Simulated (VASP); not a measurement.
# Cd2P (Fm-3m) in VASP: single point with revPBE

Aim: the single point of Cd2P with revPBE.

Everything below comes from runs of VASP 6.6.1. Logs are shortened: lines on timing, memory, paths and dates and some standing lists are left out, and cuts for length are marked.

**1. The cell of the first run**

Symmetry: Fm-3m, No. 225, cubic system. Conventional cell: a = 6.562 Å, b = 6.562 Å, c = 6.562 Å, α = 90.00°, β = 90.00°, γ = 90.00°. Within 3.7 Å of Cd (site symmetry -43m) lie 4 P at 2.84 Å and 6 Cd at 3.28 Å. P (site symmetry m-3m) has 8 Cd at 2.84 Å within 3.7 Å.

**2. Single point, revPBE**

INCAR reads:

```
PREC     = Accurate       # precision mode
ENCUT    = 500            # plane-wave cutoff, eV
EDIFF    = 1E-6           # SCF threshold, eV
ISMEAR   = 0              # smearing method
SIGMA    = 0.1            # smearing width, eV
LREAL    = F              # projectors in reciprocal space
LASPH    = T              # aspherical terms in the spheres
NELM     = 120            # most SCF steps
ALGO     = Normal         # electronic algorithm
ISIF     = 2              # what is computed and relaxed
LWAVE    = F              # write WAVECAR
LCHARG   = F              # write CHGCAR
GGA      = RE             # functional
NBANDS   = 22             # bands
GGA_COMPAT= F
```

KPOINTS reads:

```
Automatic mesh
0
Gamma
  12 12 12
```

POSCAR reads:

```
Cd2P
1.0
    0.0000000000      3.2812320632      3.2812320632
    3.2812320632      0.0000000000      3.2812320632
    3.2812320632      3.2812320632      0.0000000000
Cd P
2 1
Direct
    0.2500000000      0.2500000000      0.2500000000
    0.7500000000      0.7500000000      0.7500000000
    0.5000000000      0.5000000000      0.5000000000
```

Potentials or basis: VASP PAW PBE potentials, release 64 (Cd, P).

The run is started by

```
cat potpaw_PBE.64/Cd/POTCAR potpaw_PBE.64/P/POTCAR > POTCAR
mpirun -np 1 vasp_std > vasp.out
```

OUTCAR:

```text
PREC = Accurate
   ENCUT = 500
   EDIFF = 1E-6
   ISMEAR = 0
   LREAL = F
   LASPH = T
   NELM = 120
   ISIF = 2
   GGA = RE

 ion  position               nearest neighbor table
   1  0.250  0.250  0.250-   3 2.84   3 2.84   3 2.84   3 2.84   2 3.28   2 3.28   2 3.28   2 3.28
                             2 3.28   2 3.28
   2  0.750  0.750  0.750-   3 2.84   3 2.84   3 2.84   3 2.84   1 3.28   1 3.28   1 3.28   1 3.28
                             1 3.28   1 3.28
   3  0.500  0.500  0.500-   1 2.84   1 2.84   1 2.84   2 2.84   2 2.84   2 2.84   2 2.84   1 2.84

  LATTYP: Found a face centered cubic cell.
 ALAT       =     6.5624641264

  Lattice vectors:

 A1 = (   0.0000000000,   3.2812320632,   3.2812320632)
 A2 = (   3.2812320632,   0.0000000000,   3.2812320632)
 A3 = (   3.2812320632,   3.2812320632,   0.0000000000)

Analysis of symmetry for initial positions (statically):
=====================================================================
 Subroutine PRICEL returns:
 Original cell was already a primitive cell.

 Routine SETGRP: Setting up the symmetry group for a
 face centered cubic supercell.

 Subroutine GETGRP returns: Found 48 space group operations
 (whereof 48 operations were pure point group operations)
 out of a pool of 48 trial point group operations.

The static configuration has the point symmetry O_h .

Analysis of symmetry for dynamics (positions and initial velocities):
=====================================================================
 Subroutine PRICEL returns:
 Original cell was already a primitive cell.

 Routine SETGRP: Setting up the symmetry group for a
 face centered cubic supercell.

 Subroutine GETGRP returns: Found 48 space group operations
 (whereof 48 operations were pure point group operations)
 out of a pool of 48 trial point group operations.

The dynamic configuration has the point symmetry O_h .

 Subroutine INISYM returns: Found 48 space group operations
 (whereof 48 operations are pure point group operations),
 and found     1 'primitive' translations

----------------------------------------------------------------------------------------

                                     Primitive cell

  volume of cell :      70.6547

  direct lattice vectors                    reciprocal lattice vectors
     0.000000000  3.281232063  3.281232063    -0.152381785  0.152381785  0.152381785
     3.281232063  0.000000000  3.281232063     0.152381785 -0.152381785  0.152381785
     3.281232063  3.281232063  0.000000000     0.152381785  0.152381785 -0.152381785

  length of vectors
     4.640362885  4.640362885  4.640362885     0.263932994  0.263932994  0.263932994

  position of ions in fractional coordinates (direct lattice)
     0.250000000  0.250000000  0.250000000
     0.750000000  0.750000000  0.750000000
     0.500000000  0.500000000  0.500000000

  ion indices of the primitive-cell ions
   primitive index   ion index
                 1           1
                 2           2
                 3           3

----------------------------------------------------------------------------------------

 KPOINTS: Automatic mesh

Automatic generation of k-mesh.
 Grid dimensions read from file:
 generate k-points for:   12   12   12

 Generating k-lattice:

  Cartesian coordinates                     Fractional coordinates (reciprocal lattice)
    -0.012698482  0.012698482  0.012698482     0.083333333  0.000000000  0.000000000
     0.012698482 -0.012698482  0.012698482     0.000000000  0.083333333  0.000000000
     0.012698482  0.012698482 -0.012698482     0.000000000  0.000000000  0.083333333

  Length of vectors
     0.021994416  0.021994416  0.021994416

  Shift w.r.t. Gamma in fractional coordinates (k-lattice)
     0.000000000  0.000000000  0.000000000

 Subroutine IBZKPT returns following result:
 ===========================================

 Found     72 irreducible k-points:

 Following reciprocal coordinates:
            Coordinates               Weight
  0.000000  0.000000  0.000000      1.000000
  0.083333  0.000000  0.000000      8.000000
  0.166667  0.000000  0.000000      8.000000
  0.250000  0.000000  0.000000      8.000000
  0.333333  0.000000  0.000000      8.000000
  0.416667  0.000000  0.000000      8.000000
[... 16 lines left out ...]
  0.500000  0.166667  0.000000     24.000000
 -0.416667  0.166667  0.000000     24.000000
 [... further k-points ...]
   k-points           NKPTS =     72   k-points in BZ     NKDIM =     72   number of bands    NBANDS=     22
   number of dos      NEDOS =    301   number of ions     NIONS =      3
   total plane-waves  NPLWV =  46656
   dimension x,y,z NGX =    36 NGY =   36 NGZ =   36
   dimension x,y,z NGXF=    72 NGYF=   72 NGZF=   72
   ions per type =               2   1
   NGX,Y,Z   is equivalent  to a cutoff of  12.90, 12.90, 12.90 a.u.
   NGXF,Y,Z  is equivalent  to a cutoff of  25.79, 25.79, 25.79 a.u.
 SYSTEM =  unknown system
   PREC   = accura    normal or accurate (medium, high low for compatibility)
   ISTART =      0    job   : 0-new  1-cont  2-samecut
   ICHARG =      2    charge: 1-file 2-atom 10-const
   ISPIN  =      1    spin polarized calculation?
   LNONCOLLINEAR =      F non collinear calculations
   LSORBIT =      F    spin-orbit coupling
   LASPH  =      T    aspherical Exc in radial PAW
   ENCUT  =  500.0 eV  36.75 Ry    6.06 a.u.   8.46  8.46  8.46*2*pi/ulx,y,z
   NELM   =    120;   NELMIN=  2; NELMDL= -5     # of ELM steps
   EDIFF  = 0.1E-05   stopping-criterion for ELM
   LREAL  =      F    real-space projection
   EDIFFG = 0.1E-04   stopping-criterion for IOM
   NSW    =      0    number of steps for IOM
   IBRION =     -1    ionic relax: 0-MD 1-quasi-New 2-CG
   NFREE  =      0    steps in history (QN), initial steepest desc. (CG)
   ISIF   =      2    stress and relaxation
   ISYM   =      2    0-nonsym 1-usesym 2-fastsym
   POTIM  = 0.5000    time-step for ionic-motion
   TEBEG  =    0.0;   TEEND  =   0.0 temperature during run
   PSTRESS=    0.0 pullay stress
   NELECT =      29.0000    total number of electrons
   NUPDOWN=      -1.0000    fix difference up-down
   EMIN   =  10.00;   EMAX   =-10.00  energy-range for DOS
   EFERMI =   0.00;   METHOD = LEGACY
   ISMEAR =     0;   SIGMA  =   0.10  broadening in eV -4-tet -1-fermi 0-gaus
   EFERMI_NEDOS =   21; number of points for ismear=-14 and -15
   IALGO  =     38    algorithm
   IMIX   =      4    mixing-type and parameters
     AMIX     =   0.40;   BMIX     =  1.00
     AMIX_MAG =   1.60;   BMIX_MAG =  1.00
  volume/ion in A,a.u.               =      23.55       158.93
  Fermi-wavevector in a.u.,A,eV,Ry     =   1.216636  2.299108 20.139376  1.480202
  Thomas-Fermi vector in A             =   2.351983
   LORBIT       =      0    0 simple, 1 ext, 2 COOP (PROOUT), +10 PAW based schemes
   GGA     = RE    functional components
   LHFCALC =     F    Hartree Fock is set to
   AEXX    =    0.0000 exact exchange contribution
   IVDW    =     0    specifies the selected vdW correction
   LEPSILON=     F    determine dielectric tensor
   LRPA    =     F    only Hartree local field effects (RPA)
 non-spin polarized calculation
 Gauss-broadening in eV      SIGMA  =   0.10
  energy-cutoff  :      500.00
  volume of cell :       70.65
 maximum number of plane-waves:      1820
 NGX is ok and might be reduce to    36

 number of electron      29.0000010 magnetization

 Free energy of the ion-electron system (eV)
  ---------------------------------------------------
  ext. energy  EPLUGINS =         0.00000000
  ---------------------------------------------------
  free energy    TOTEN  =        -5.57451368 eV

  energy without entropy =       -5.56531917  energy(sigma->0) =       -5.56991643

 E-fermi :   3.3788     XC(G=0):  -9.8267

 val. band max:        3.3781314362   @ k =  -0.3333   0.3333   0.0000
 cond. band min:       3.3967122273   @ k =   0.3333   0.1667   0.0833
 fundamental gap:      0.0185807912
 Fermi energy:         3.3787580037

 k-point     1 :       0.0000    0.0000    0.0000
  band No.  band energies     occupation
      1      -8.2262      2.00000
      2      -6.0762      2.00000
      3      -6.0762      2.00000
      4      -6.0712      2.00000
      5      -6.0712      2.00000
      6      -6.0712      2.00000
[... 14 lines left out ...]
     21      10.5589      0.00000
     22      10.5589      0.00000

 k-point     2 :       0.0833    0.0000    0.0000
  band No.  band energies     occupation
      1      -8.1960      2.00000
      2      -6.0756      2.00000
      3      -6.0756      2.00000
      4      -6.0438      2.00000
      5      -6.0438      2.00000
      6      -6.0418      2.00000
[... 14 lines left out ...]
     21       9.8742      0.00000
     22      10.3671      0.00000

 k-point     3 :       0.1667    0.0000    0.0000
  band No.  band energies     occupation
      1      -8.1139      2.00000
      2      -6.0485      2.00000
      3      -6.0485      2.00000
      4      -5.9885      2.00000
      5      -5.9885      2.00000
      6      -5.9491      2.00000
[... 14 lines left out ...]
     21       9.3260      0.00000
     22      10.3337      0.00000

 k-point     4 :       0.2500    0.0000    0.0000
  band No.  band energies     occupation
      1      -8.0038      2.00000
      2      -5.9949      2.00000
      3      -5.9949      2.00000
      4      -5.9122      2.00000
      5      -5.9122      2.00000
      6      -5.7902      2.00000
[... 14 lines left out ...]
     21       9.1683      0.00000
     22      11.2704      0.00000

 k-point     5 :       0.3333    0.0000    0.0000
  band No.  band energies     occupation
      1      -7.8978      2.00000
      2      -5.9204      2.00000
      3      -5.9204      2.00000
      4      -5.8203      2.00000
      5      -5.8203      2.00000
      6      -5.6311      2.00000
[... 14 lines left out ...]
     21       9.5126      0.00000
     22      12.3617      0.00000

 k-point     6 :       0.4167    0.0000    0.0000
  band No.  band energies     occupation
      1      -7.8237      2.00000
      2      -5.8394      2.00000
      3      -5.8394      2.00000
      4      -5.7186      2.00000
      5      -5.7186      2.00000
      6      -5.5981      2.00000
[... 14 lines left out ...]
     21      10.2808      0.00000
     22      11.6895      0.00000

 k-point     7 :       0.5000    0.0000    0.0000
  band No.  band energies     occupation
      1      -7.7975      2.00000
      2      -5.7951      2.00000
      3      -5.7951      2.00000
      4      -5.6317      2.00000
      5      -5.6317      2.00000
      6      -5.6003      2.00000
[... 324 lines left out ...]
      6      -5.7861      2.00000
[... 14 lines left out ...]
     21      10.7127      0.00000
     22      11.5802      0.00000

 k-point    21 :       0.3333    0.1667    0.0000
  band No.  band energies     occupation
      1      -7.9081      2.00000
      2      -5.9925      2.00000
      3      -5.9451      2.00000
      4      -5.8234      2.00000
      5      -5.8116      2.00000
      6      -5.6414      2.00000
[... 14 lines left out ...]
     21      10.7269      0.00000
     22      12.2973      0.00000

 k-point    22 :       0.4167    0.1667    0.0000
  band No.  band energies     occupation
      1      -7.8281      2.00000
      2      -5.9259      2.00000
      3      -5.8709      2.00000
      4      -5.7473      2.00000
      5      -5.7219      2.00000
      6      -5.6127      2.00000
[... 14 lines left out ...]
     21      11.1900      0.00000
     22      12.0146      0.00000

 k-point    23 :       0.5000    0.1667    0.0000
  band No.  band energies     occupation
      1      -7.7798      2.00000
      2      -5.8433      2.00000
      3      -5.8075      2.00000
      4      -5.7078      2.00000
      5      -5.6919      2.00000
      6      -5.6516      2.00000
[... 14 lines left out ...]
     21      10.9986      0.00000
     22      11.5678      0.00000

 k-point    24 :      -0.4167    0.1667    0.0000
  band No.  band energies     occupation
      1      -7.7728      2.00000
      2      -5.8325      2.00000
      3      -5.7986      2.00000
      4      -5.7038      2.00000
      5      -5.6959      2.00000
      6      -5.6542      2.00000
[... 14 lines left out ...]
     21       9.9072      0.00000
     22      12.1525      0.00000

 [... further k-points ...]

------------------------ aborting loop because EDIFF is reached ----------------------------------------

  FORCE on cell =-STRESS in cart. coord.  units (eV):
  Direction    XX          YY          ZZ          XY          YZ          ZX
  --------------------------------------------------------------------------------------
  -------------------------------------------------------------------------------------
  Total        0.7714234      0.7714234      0.7714234     -0.0000000      0.0000000      0.0000000
  in kB       17.4929289     17.4929289     17.4929289     -0.0000000      0.0000000      0.0000000
  external PRESSURE =      17.4929289 kB  Pullay stress =       0.0000000 kB

 VOLUME and BASIS-vectors are now :
 -----------------------------------------------------------------------------
  energy-cutoff  :      500.00
  volume of cell :       70.65
      direct lattice vectors                 reciprocal lattice vectors
     0.000000000  3.281232063  3.281232063    -0.152381785  0.152381785  0.152381785
     3.281232063  0.000000000  3.281232063     0.152381785 -0.152381785  0.152381785
     3.281232063  3.281232063  0.000000000     0.152381785  0.152381785 -0.152381785

 POSITION                                       TOTAL-FORCE (eV/Angst)
 -----------------------------------------------------------------------------------
      1.64062      1.64062      1.64062         0.000000     -0.000000     -0.000000
      4.92185      4.92185      4.92185        -0.000000      0.000000      0.000000
      3.28123      3.28123      3.28123         0.000000      0.000000      0.000000
 -----------------------------------------------------------------------------------
    total drift:                                0.000000      0.000000      0.000000

  FREE ENERGIE OF THE ION-ELECTRON SYSTEM (eV)
  ---------------------------------------------------
  free  energy   TOTEN  =        -5.5745136779 eV

  energy  without entropy=       -5.5653191724  energy(sigma->0) =       -5.56991643
```

Run time: 96 s. Hardware: 1 thread of Intel Xeon (Emerald Rapids), shared host; peak memory 0.26 GiB.

Results:

| Property | Result |
| --- | --- |
| Free energy | -5.5745 eV |
| Pressure | 1.7 GPa |
| Band gap on the k mesh | zero (an odd number of electrons rules out a gap without spin polarisation) |

Caveat: the PAW data sets were made with another functional, which shifts forces and pressure a little.
